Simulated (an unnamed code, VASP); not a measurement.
Ba: VASP beside the unnamed code

INCAR

```
SYSTEM = Ba
  PREC = Accurate
  ENCUT = 520
  EDIFF = 1E-6
  ISMEAR = 0
  SIGMA = 0.1
  LREAL = .FALSE.
  LASPH = .TRUE.
  NELM = 150
  ALGO = Fast
  ISIF = 2
  LWAVE = .FALSE.
  LCHARG = .FALSE.
  MAGMOM = 0 0 0
  LORBIT = 11
  LSORBIT = .TRUE.
  GGA_COMPAT = .FALSE.
  LORBMOM = .TRUE.
  GGA = RP
  IVDW = 12
  NBANDS = 21
```

Contents of KPOINTS:

```
Automatic mesh
0
G
  6 6 6
  0 0 0
```

File POSCAR:

```
Ba
1.0
   -2.5230998215      2.5230998215      2.5230998215
    2.5230998215     -2.5230998215      2.5230998215
    2.5230998215      2.5230998215     -2.5230998215
Ba
1
Direct
    0.0000000000      0.0000000000      0.0000000000
```

Contents of input.yaml:

```yaml
crystal:
  lattice:
    - [-2.5230998215, 2.5230998215, 2.5230998215]
    - [2.5230998215, -2.5230998215, 2.5230998215]
    - [2.5230998215, 2.5230998215, -2.5230998215]
  atoms:
    - { symbol: Ba, position: [0.0, 0.0, 0.0] }
kpoints:
  mp_grid: { grid: [6, 6, 6] }
scf:
  occupations: { method: gaussian, width: 0.1 }
hamiltonian:
  xc: rpbe
  dispersion: d3bj
  pseudopotentials: { kind: all_electron, lapw: { basis_error: 0.002 } }
magnetization:
  noncollinear: true
  spin_orbit: true
output:
  forces: true
  stress: true
  eigenvalues: true
```

Change from the starting cell: volume scaled by 1.02.

Alike in both runs: task single point; functional RPBE; dispersion D3(BJ); k mesh 6 × 6 × 6; occupations gaussian, width 0.1 eV; non-collinear spin, spin-orbit coupling.

|  | VASP | unnamed code |
| --- | --- | --- |
| version | VASP 6.6.1 | unnamed code |
| potentials or method | VASP PAW PBE potentials, release 64 (Ba_sv), cutoff 520 eV | all-electron LAPW, relativistic spinors |

|  | VASP | unnamed code | unnamed code less VASP |
| --- | --- | --- | --- |
| pressure (GPa) | -5.4 | -5.5 | -0.03 |

VASP's potentials were made for PBE, not for RPBE. The unnamed code ran all-electron here, and VASP with PAW potentials.

Noted on the unnamed code's run: the k mesh is thin for a metal, which can move the energy by tens of meV per atom.

How long it took:

|  | VASP | unnamed code |
| --- | --- | --- |
| wall time | not given | 5.6 s |
| run on | 1 core | 1 thread |
| processor | AMD EPYC 9R45 (Zen 5) | Intel Xeon Platinum 8488C (Sapphire Rapids) |
| launch command | `mpirun -np 1 vasp_ncl > vasp.out` | `dft run input.yaml --threads 1 --pin off --max-ram 2560MiB --backend cpu --events-out ev --progress --plain --runs-dir out` |

Each run was timed once on a host shared with other jobs, which can slow it. A run may also have computed things that aren't shown. The unnamed code was a development build. These times show the scale of the cost.
